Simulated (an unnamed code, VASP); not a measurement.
Two plane-wave programs on GeSe

File INCAR:

```
SYSTEM = GeSe
PREC = Accurate
ENCUT = 410
EDIFF = 1E-6
ISMEAR = -1
SIGMA = 0.02
LREAL = .False.
LASPH = .True.
NELM = 120
ALGO = Normal
ISIF = 2
LWAVE = .False.
LCHARG = .False.
LDIPOL = .True.
IDIPOL = 3
DIPOL = 0.5 0.5 0.332
GGA = PE
NBANDS = 28
GGA_COMPAT = .False.
NELMDL = -8
```

The input KPOINTS:

```
Automatic mesh
0
Gamma
  6 8 1
  0 0 0
```

POSCAR

```
GeSe
1.0
    4.7269959355      0.0000000000      0.0000000000
    0.0000000000      3.7666806708      0.0000000000
    0.0000000000      0.0000000000     28.5898018004
Ge Se
2 2
Direct
    0.1173524556      0.0000000000      0.3778433036
    0.6173524556      0.5000000000      0.2867293343
    0.4826475444      0.5000000000      0.3723916333
   -0.0173524556      0.0000000000      0.2921810046
```

Input for the unnamed code:

```yaml
crystal:
  lattice:
    - [4.7269959355, 0.0, 0.0]
    - [0.0, 3.7666806708, 0.0]
    - [0.0, 0.0, 28.5898018004]
  atoms:
    - { symbol: Ge, position: [0.1173524556, 0.0, 0.3778433036] }
    - { symbol: Se, position: [0.4826475444, 0.5, 0.3723916333] }
    - { symbol: Ge, position: [0.6173524556, 0.5, 0.2867293343] }
    - { symbol: Se, position: [-0.0173524556, 0.0, 0.2921810046] }
  periodic: [true, true, false]
kpoints:
  mp_grid: { grid: [6, 8, 1] }
  band_path:
    path:
      - [0.0, 0.0, 0.0]
      - [0.5, 0.0, 0.0]
      - [0.5, 0.5, 0.0]
      - [0.0, 0.5, 0.0]
      - [0.4, 0.0, 0.0]
      - [0.382812, 0.0, 0.0]
      - [0.0, 0.377604, 0.0]
    npoints: 1
hamiltonian:
  xc: pbe
scf:
  occupations: { method: fermi_dirac, width: 0.02 }
  n_extra_bands: 5
output:
  forces: true
  stress: true
  eigenvalues: true
```

Alike in both runs: task single point; functional PBE; k mesh 6 × 8 × 1; occupations fermi-dirac, width 0.02 eV; no spin polarisation.

|  | VASP | unnamed code |
| --- | --- | --- |
| version | VASP 6.6.1 | unnamed code |
| potentials or method | VASP PAW PBE potentials, release 64 (Ge_d, Se) | plane waves, PAW |
| plane-wave cutoff (eV) | 410 | 420 |
| valence electrons in the cell | 40 | 60 |

The unnamed code gave:

```
gap on the k mesh at the Fermi level (eV) : 1.59
rms of the force components (eV/Å)        : 0.156
```

What did VASP give for the same quantities?

gap on the k mesh at the Fermi level (eV): 1.58; rms of the force components (eV/Å): 0.167.

VASP's potentials hold 40 valence electrons a cell and the unnamed code's 60, so a difference there can come from the potentials and not from the codes.

Run times:

|  | unnamed code | VASP |
| --- | --- | --- |
| wall time | 13 s | not given |
| run on | 2 threads | 1 core |
| processor | AMD EPYC 7R13 (Zen 3) | Intel Xeon Platinum 8488C (Sapphire Rapids) |
| launch command | `dft run input.yaml --threads 2 --pin off --max-ram 20275MiB --backend cpu --events-out ev --progress --plain --runs-dir out` | `mpirun -np 1 vasp_std > vasp.out` |

Each time is that of a single run on a host shared with other jobs, which can slow it. A run may also have computed things that aren't shown. The unnamed code was a development build.
